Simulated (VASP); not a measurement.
Here is a VASP 6.6.1 calculation.

Contents of INCAR:

```
SYSTEM = FeGe2
ALGO = Normal ; EDIFF = 1E-6
ENCUT = 520 ; GGA = PS
ISIF = 2 ; ISMEAR = -1
ISPIN = 2 ; LASPH = .TRUE.
LCHARG = .FALSE. ; LMAXMIX = 4
LORBIT = 11 ; LREAL = .FALSE.
LWAVE = .FALSE. ; MAGMOM = 0 0 0 0 3 3
NBANDS = 49 ; NELM = 150
PREC = Accurate ; SIGMA = 0.05
```

KPOINTS

```
k-points
0
G
  7 7 7
  0 0 0
```

The input POSCAR:

```
FeGe2
1.0
   -2.9195576527      2.9195576527      2.4182718809
    2.9195576527     -2.9195576527      2.4182718809
    2.9195576527      2.9195576527     -2.4182718809
Ge Fe
4 2
Direct
    0.8451073900      0.3451073900      0.1902147800
    0.6548926100      0.8451073900      0.5000000000
    0.3451073900      0.1548926100      0.5000000000
    0.1548926100      0.6548926100      0.8097852200
    0.2500000000      0.2500000000      0.0000000000
    0.7500000000      0.7500000000      0.0000000000
```

Potentials or basis: VASP PAW PBE potentials, release 64 (Ge_d, Fe).

The run is started by

```bash
$ cat potpaw_PBE.64/Ge_d/POTCAR potpaw_PBE.64/Fe/POTCAR > POTCAR
$ mpirun -np 1 vasp_std > vasp.out
```

Task: Predict the pressure.

Result: 0.0 GPa.

Task: Predict the largest force.

Result: 0.161 eV/Å.

Task: Estimate the net moment.

Result: 2.21 μB per cell.

Task: What does it give for the site moments?

Result: Ge -0.04; Fe +1.21 μB.

Forces on the atoms (eV/Å):
```
Ge  -0.114 -0.114  0.000
Ge  -0.114  0.114  0.000
Ge   0.114 -0.114  0.000
Ge   0.114  0.114  0.000
Fe   0.000  0.000  0.000
Fe   0.000  0.000  0.000
```

Caveat: the PAW data sets were made with another functional, which shifts forces and pressure a little.

Cost: the PBEsol single point behind this (6 atoms in its input) took 2.9 min (wall time) on one MPI rank of AMD EPYC 9R45 (Zen 5). The host was shared with other jobs.
